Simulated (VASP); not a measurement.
# Cd4TeO3 (P-62m) in VASP: single point with PBE

Aim: the single point of Cd4TeO3 with PBE.

Everything below comes from runs of VASP 6.6.1. Logs are shortened: lines on timing, memory, paths and dates and some standing lists are left out, and cuts for length are marked.

## 1. The cell of the first run

It takes space group P-62m (No. 189, hexagonal). The conventional cell has a = 5.552 Å, b = 5.552 Å, c = 5.819 Å, α = 90.00°, β = 90.00°, γ = 120.00°. Within 3.0 Å of Cd (site symmetry 3) lie 3 O at 2.25 Å and 2 Cd at 2.89 to 2.93 Å. Within 4.6 Å of Te (site symmetry -62m) lie 12 Cd at 3.52 Å and 12 O at 3.62 to 4.47 Å. O (site symmetry m2m) has 4 Cd at 2.25 Å and 4 O at 2.98 Å within 3.0 Å.

The cell was generated, and may not be a known phase.

## 2. Single point, PBE

Contents of INCAR:

```
SYSTEM = Cd4TeO3
ALGO = Normal
EDIFF = 1E-6
ENCUT = 600
GGA = PE
GGA_COMPAT = .False.
ISIF = 2
ISMEAR = 0
LASPH = .True.
LCHARG = .True.
LELF = .True.
LREAL = .False.
LVHAR = .True.
LWAVE = .False.
NBANDS = 46
NELM = 120
PREC = Accurate
SIGMA = 0.15
```

Contents of KPOINTS:

```
k-points
0
Gamma
  3 3 2
  0 0 0
```

Contents of POSCAR:

```
Cd4TeO3
1.0
    5.5524733366     -0.0000000031      0.0000000000
   -2.7762366656      4.8085829649      0.0000000000
    0.0000000000      0.0000000000      5.8188190618
Cd Te O
4 1 3
Direct
    0.3333333333      0.6666666667      0.7486068747
    0.3333333333      0.6666666667      0.2513931253
    0.6666666667      0.3333333333      0.2513931253
    0.6666666667      0.3333333333      0.7486068747
    0.0000000000      0.0000000000      0.0000000000
    0.6121888190      0.0000000000      0.5000000000
    0.0000000000      0.6121888190      0.5000000000
    0.3878111810      0.3878111810      0.5000000000
```

Potentials or basis: VASP PAW PBE potentials, release 64 (Cd, Te, O).

Launch:

```bash
> cat potpaw_PBE.64/Cd/POTCAR potpaw_PBE.64/Te/POTCAR potpaw_PBE.64/O/POTCAR > POTCAR
> mpirun -np 1 vasp_std > vasp.out
```

OUTCAR:

```text
SYSTEM = Cd4TeO3
   EDIFF = 1E-6
   ENCUT = 600
   GGA = PE
   ISIF = 2
   ISMEAR = 0
   LASPH = .True.
   LREAL = .False.
   NELM = 120
   PREC = Accurate

 ion  position               nearest neighbor table
   1  0.333  0.667  0.749-   7 2.25   6 2.25   8 2.25   2 2.89   2 2.93   4 3.21   4 3.21   4 3.21
                             5 3.52   5 3.52   5 3.52
   2  0.333  0.667  0.251-   7 2.25   6 2.25   8 2.25   1 2.89   1 2.93   3 3.21   3 3.21   3 3.21
                             5 3.52   5 3.52   5 3.52
   3  0.667  0.333  0.251-   6 2.25   7 2.25   8 2.25   4 2.89   4 2.93   2 3.21   2 3.21   2 3.21
                             5 3.52   5 3.52   5 3.52
   4  0.667  0.333  0.749-   6 2.25   7 2.25   8 2.25   3 2.89   3 2.93   1 3.21   1 3.21   1 3.21
                             5 3.52   5 3.52   5 3.52
   5  0.000  0.000  0.000-   1 3.52   2 3.52   3 3.52   4 3.52   3 3.52   4 3.52   1 3.52   2 3.52
                             3 3.52   4 3.52   1 3.52   2 3.52
   6  0.612  0.000  0.500-   3 2.25   4 2.25   1 2.25   2 2.25
   7  0.000  0.612  0.500-   1 2.25   2 2.25   3 2.25   4 2.25
   8  0.388  0.388  0.500-   3 2.25   4 2.25   1 2.25   2 2.25

  LATTYP: Found a hexagonal cell.
 ALAT       =     5.5524733366
 C/A-ratio  =     1.0479688436

  Lattice vectors:

 A1 = (   5.5524733366,  -0.0000000031,   0.0000000000)
 A2 = (  -2.7762366656,   4.8085829649,   0.0000000000)
 A3 = (   0.0000000000,   0.0000000000,   5.8188190618)

Analysis of symmetry for initial positions (statically):
=====================================================================
 Subroutine PRICEL returns:
 Original cell was already a primitive cell.

 Routine SETGRP: Setting up the symmetry group for a
 hexagonal supercell.

 Subroutine GETGRP returns: Found 12 space group operations
 (whereof 12 operations were pure point group operations)
 out of a pool of 24 trial point group operations.

The static configuration has the point symmetry D_3h.

Analysis of symmetry for dynamics (positions and initial velocities):
=====================================================================
 Subroutine PRICEL returns:
 Original cell was already a primitive cell.

 Routine SETGRP: Setting up the symmetry group for a
 hexagonal supercell.

 Subroutine GETGRP returns: Found 12 space group operations
 (whereof 12 operations were pure point group operations)
 out of a pool of 24 trial point group operations.

The dynamic configuration has the point symmetry D_3h.

 Subroutine INISYM returns: Found 12 space group operations
 (whereof 12 operations are pure point group operations),
 and found     1 'primitive' translations

----------------------------------------------------------------------------------------

                                     Primitive cell

  volume of cell :     155.3597

  direct lattice vectors                    reciprocal lattice vectors
     5.552473337 -0.000000003  0.000000000     0.180099919  0.103980737  0.000000000
    -2.776236666  4.808582965  0.000000000     0.000000000  0.207961474  0.000000000
     0.000000000  0.000000000  5.818819062     0.000000000  0.000000000  0.171856177

  length of vectors
     5.552473337  5.552473337  5.818819062     0.207961474  0.207961474  0.171856177

  position of ions in fractional coordinates (direct lattice)
     0.333333333  0.666666667  0.748606875
     0.333333333  0.666666667  0.251393125
     0.666666667  0.333333333  0.251393125
     0.666666667  0.333333333  0.748606875
     0.000000000  0.000000000  0.000000000
     0.612188819  0.000000000  0.500000000
     0.000000000  0.612188819  0.500000000
     0.387811181  0.387811181  0.500000000

  ion indices of the primitive-cell ions
   primitive index   ion index
                 1           1
                 2           2
                 3           3
                 4           4
                 5           5
                 6           6
                 7           7
                 8           8

----------------------------------------------------------------------------------------

 KPOINTS: k-points

Automatic generation of k-mesh.
 Grid dimensions read from file:
 generate k-points for:    3    3    2

 Generating k-lattice:

  Cartesian coordinates                     Fractional coordinates (reciprocal lattice)
     0.060033306  0.034660246  0.000000000     0.333333333  0.000000000  0.000000000
     0.000000000  0.069320491  0.000000000     0.000000000  0.333333333  0.000000000
     0.000000000  0.000000000  0.085928089     0.000000000  0.000000000  0.500000000

  Length of vectors
     0.069320491  0.069320491  0.085928089

  Shift w.r.t. Gamma in fractional coordinates (k-lattice)
     0.000000000  0.000000000  0.000000000

 Subroutine IBZKPT returns following result:
 ===========================================

 Found      6 irreducible k-points:

 Following reciprocal coordinates:
            Coordinates               Weight
  0.000000  0.000000  0.000000      1.000000
  0.333333  0.000000  0.000000      6.000000
  0.333333  0.333333  0.000000      2.000000
  0.000000  0.000000  0.500000      1.000000
  0.333333  0.000000  0.500000      6.000000
  0.333333  0.333333  0.500000      2.000000
   k-points           NKPTS =      6   k-points in BZ     NKDIM =      6   number of bands    NBANDS=     46
   number of dos      NEDOS =    301   number of ions     NIONS =      8
   total plane-waves  NPLWV = 110592
   dimension x,y,z NGX =    48 NGY =   48 NGZ =   48
   dimension x,y,z NGXF=    96 NGYF=   96 NGZF=   96
   ions per type =               4   1   3
   NGX,Y,Z   is equivalent  to a cutoff of  14.37, 14.37, 13.71 a.u.
   NGXF,Y,Z  is equivalent  to a cutoff of  28.74, 28.74, 27.43 a.u.
 SYSTEM =  Cd4TeO3
   PREC   = accura    normal or accurate (medium, high low for compatibility)
   ISTART =      0    job   : 0-new  1-cont  2-samecut
   ICHARG =      2    charge: 1-file 2-atom 10-const
   ISPIN  =      1    spin polarized calculation?
   LNONCOLLINEAR =      F non collinear calculations
   LSORBIT =      F    spin-orbit coupling
   LASPH  =      T    aspherical Exc in radial PAW
   ENCUT  =  600.0 eV  44.10 Ry    6.64 a.u.  11.09 11.09 11.62*2*pi/ulx,y,z
   NELM   =    120;   NELMIN=  2; NELMDL= -5     # of ELM steps
   EDIFF  = 0.1E-05   stopping-criterion for ELM
   LREAL  =      F    real-space projection
   EDIFFG = 0.1E-04   stopping-criterion for IOM
   NSW    =      0    number of steps for IOM
   IBRION =     -1    ionic relax: 0-MD 1-quasi-New 2-CG
   NFREE  =      0    steps in history (QN), initial steepest desc. (CG)
   ISIF   =      2    stress and relaxation
   ISYM   =      2    0-nonsym 1-usesym 2-fastsym
   POTIM  = 0.5000    time-step for ionic-motion
   TEBEG  =    0.0;   TEEND  =   0.0 temperature during run
   PSTRESS=    0.0 pullay stress
   NELECT =      72.0000    total number of electrons
   NUPDOWN=      -1.0000    fix difference up-down
   EMIN   =  10.00;   EMAX   =-10.00  energy-range for DOS
   EFERMI =   0.00;   METHOD = LEGACY
   ISMEAR =     0;   SIGMA  =   0.15  broadening in eV -4-tet -1-fermi 0-gaus
   EFERMI_NEDOS =   21; number of points for ismear=-14 and -15
   IALGO  =     38    algorithm
   IMIX   =      4    mixing-type and parameters
     AMIX     =   0.40;   BMIX     =  1.00
     AMIX_MAG =   1.60;   BMIX_MAG =  1.00
  volume/ion in A,a.u.               =      19.42       131.05
  Fermi-wavevector in a.u.,A,eV,Ry     =   1.266892  2.394078 21.837551  1.605015
  Thomas-Fermi vector in A             =   2.400069
   LORBIT       =      0    0 simple, 1 ext, 2 COOP (PROOUT), +10 PAW based schemes
   GGA     = PE    functional components
   LHFCALC =     F    Hartree Fock is set to
   AEXX    =    0.0000 exact exchange contribution
   IVDW    =     0    specifies the selected vdW correction
   LEPSILON=     F    determine dielectric tensor
   LRPA    =     F    only Hartree local field effects (RPA)
 non-spin polarized calculation
 Gauss-broadening in eV      SIGMA  =   0.15
  energy-cutoff  :      600.00
  volume of cell :      155.36
 maximum number of plane-waves:      5189
 NGX is ok and might be reduce to    48

 number of electron      71.9999999 magnetization

 Free energy of the ion-electron system (eV)
  ---------------------------------------------------
  ext. energy  EPLUGINS =         0.00000000
  ---------------------------------------------------
  free energy    TOTEN  =       -23.17948829 eV

  energy without entropy =      -23.08962004  energy(sigma->0) =      -23.13455417

 E-fermi :   1.6232     XC(G=0): -10.0918

 val. band max:        1.5965674473   @ k =   0.3333   0.0000   0.5000
 cond. band min:       1.7631390340   @ k =   0.3333   0.3333   0.0000
 fundamental gap:      0.1665715868
 Fermi energy:         1.6231840702

 k-point     1 :       0.0000    0.0000    0.0000
  band No.  band energies     occupation
      1     -15.2069      2.00000
      2     -14.6526      2.00000
      3     -14.6526      2.00000
      4      -8.6679      2.00000
      5      -6.6901      2.00000
      6      -6.5498      2.00000
[... 38 lines left out ...]
     45       7.8644      0.00000
     46      10.2476      0.00000

 k-point     2 :       0.3333    0.0000    0.0000
  band No.  band energies     occupation
      1     -15.0822      2.00000
      2     -14.7714      2.00000
      3     -14.6681      2.00000
      4      -8.6367      2.00000
      5      -6.6953      2.00000
      6      -6.6269      2.00000
[... 38 lines left out ...]
     45       9.4622      0.00000
     46       9.8092      0.00000

 k-point     3 :       0.3333    0.3333    0.0000
  band No.  band energies     occupation
      1     -14.9201      2.00000
      2     -14.9201      2.00000
      3     -14.6865      2.00000
      4      -8.6153      2.00000
      5      -6.6824      2.00000
      6      -6.6824      2.00000
[... 38 lines left out ...]
     45       9.7610      0.00000
     46      10.3187      0.00000

 k-point     4 :       0.0000    0.0000    0.5000
  band No.  band energies     occupation
      1     -15.1935      2.00000
      2     -14.6510      2.00000
      3     -14.6510      2.00000
      4      -8.7529      2.00000
      5      -6.1617      2.00000
      6      -6.1617      2.00000
[... 38 lines left out ...]
     45       9.0915      0.00000
     46       9.0915      0.00000

 k-point     5 :       0.3333    0.0000    0.5000
  band No.  band energies     occupation
      1     -15.0729      2.00000
      2     -14.7682      2.00000
      3     -14.6659      2.00000
      4      -8.6507      2.00000
      5      -6.2672      2.00000
      6      -6.1920      2.00000
[... 38 lines left out ...]
     45       9.7878      0.00000
     46      10.0704      0.00000

 k-point     6 :       0.3333    0.3333    0.5000
  band No.  band energies     occupation
      1     -14.9146      2.00000
      2     -14.9146      2.00000
      3     -14.6837      2.00000
      4      -8.6100      2.00000
      5      -6.2472      2.00000
      6      -6.1175      2.00000
[... 38 lines left out ...]
     45      10.3789      0.00000
     46      10.3789      0.00000

------------------------ aborting loop because EDIFF is reached ----------------------------------------

  FORCE on cell =-STRESS in cart. coord.  units (eV):
  Direction    XX          YY          ZZ          XY          YZ          ZX
  --------------------------------------------------------------------------------------
  -------------------------------------------------------------------------------------
  Total        1.0932027      1.0932027      0.8744014      0.0000000      0.0000000      0.0000000
  in kB       11.2738655     11.2738655      9.0174339      0.0000000      0.0000000      0.0000000
  external PRESSURE =      10.5217216 kB  Pullay stress =       0.0000000 kB

 VOLUME and BASIS-vectors are now :
 -----------------------------------------------------------------------------
  energy-cutoff  :      600.00
  volume of cell :      155.36
      direct lattice vectors                 reciprocal lattice vectors
     5.552473337 -0.000000003  0.000000000     0.180099919  0.103980737  0.000000000
    -2.776236666  4.808582965  0.000000000     0.000000000  0.207961474  0.000000000
     0.000000000  0.000000000  5.818819062     0.000000000  0.000000000  0.171856177

 POSITION                                       TOTAL-FORCE (eV/Angst)
 -----------------------------------------------------------------------------------
      0.00000      3.20572      4.35601        -0.000000      0.000000      0.180108
      0.00000      3.20572      1.46281        -0.000000      0.000000     -0.180108
      2.77624      1.60286      1.46281         0.000000      0.000000     -0.180108
      2.77624      1.60286      4.35601         0.000000      0.000000      0.180108
      0.00000      0.00000      0.00000         0.000000      0.000000     -0.000000
      3.39916     -0.00000      2.90941         0.094020     -0.000000     -0.000000
     -1.69958      2.94376      2.90941        -0.047010      0.081424     -0.000000
      1.07666      1.86482      2.90941        -0.047010     -0.081424     -0.000000
 -----------------------------------------------------------------------------------
    total drift:                               -0.000000     -0.000000     -0.000000

  FREE ENERGIE OF THE ION-ELECTRON SYSTEM (eV)
  ---------------------------------------------------
  free  energy   TOTEN  =       -23.1794882896 eV

  energy  without entropy=      -23.0896200442  energy(sigma->0) =      -23.13455417
```

Wall time 93 s (1 thread of Intel Xeon 8481C, shared host); peak memory 0.34 GiB.

What came out:

```yaml
Free_energy: -23.1795 eV
Pressure: 1.1 GPa
Largest_force: 0.180 eV/Å
Band_gap_on_the_k_mesh: zero (bands 36 and 37 overlap by 0.23 eV)
```

Forces in eV/Å, atoms in the order of the input:
```
Cd   0.000  0.000  0.180
Cd   0.000  0.000 -0.180
Cd   0.000  0.000 -0.180
Cd   0.000  0.000  0.180
Te   0.000  0.000  0.000
O    0.094  0.000  0.000
O   -0.047  0.081  0.000
O   -0.047 -0.081  0.000
```

Caveat: the k points lie up to 0.54 Å⁻¹ apart; semilocal functionals underestimate gaps, and a narrow one can read as zero; spin-orbit coupling is left out, which moves the levels of the heavy elements.

The gap in the log of VASP goes by the Fermi energy; the results here count the filled bands.